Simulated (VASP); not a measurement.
Here is a VASP 6.6.1 calculation.

Contents of INCAR:

```
PREC = Accurate
ENCUT = 600
EDIFF = 1E-6
ISMEAR = 0
SIGMA = 0.02
LREAL = False
LASPH = True
NELM = 120
ALGO = Normal
ISIF = 2
LWAVE = False
LCHARG = True
GGA = PE
LELF = True
LVHAR = True
NBANDS = 33
GGA_COMPAT = False
```

KPOINTS

```
regular mesh
0
Gamma
  10 10 10
```

Contents of POSCAR:

```
TiO2
1.0
   -1.8996409910      1.8996409910      4.8489443655
    1.8996409910     -1.8996409910      4.8489443655
    1.8996409910      1.8996409910     -4.8489443655
Ti O
2 4
Direct
    0.0000000000      0.0000000000      0.0000000000
    0.7500000000      0.2500000000      0.5000000000
    0.2064996985      0.2064996985      0.0000000000
    0.9564996985      0.4564996985      0.5000000000
    0.5435003015      0.0435003015      0.5000000000
    0.7935003015      0.7935003015      0.0000000000
```

Potentials or basis: VASP PAW PBE potentials, release 64 (Ti_sv, O).

Run with:

```console
$ cat potpaw_PBE.64/Ti_sv/POTCAR potpaw_PBE.64/O/POTCAR > POTCAR
$ mpirun -np 1 vasp_std > vasp.out
```

Problem. Predict the largest force.

Solution. 0.016 eV/Å.

Problem. What does it give for the pressure?

Solution. 0.4 GPa.

Problem. Predict the band gap on the k mesh.

Solution. 2.11 eV (least direct gap 2.41 eV).

Stress tensor (GPa, compression positive):
```
0.41 0.00 0.00
0.00 0.41 0.00
0.00 0.00 0.49
```

A k mesh can miss the band edges. Expect the measured gap to be larger: semilocal functionals such as PBE lack the derivative discontinuity.

Cost: the PBE single point behind this (6 atoms in its input) needed 15 min of wall time on one MPI rank of virtual AMD Turin. The host was shared, so the time is rough.
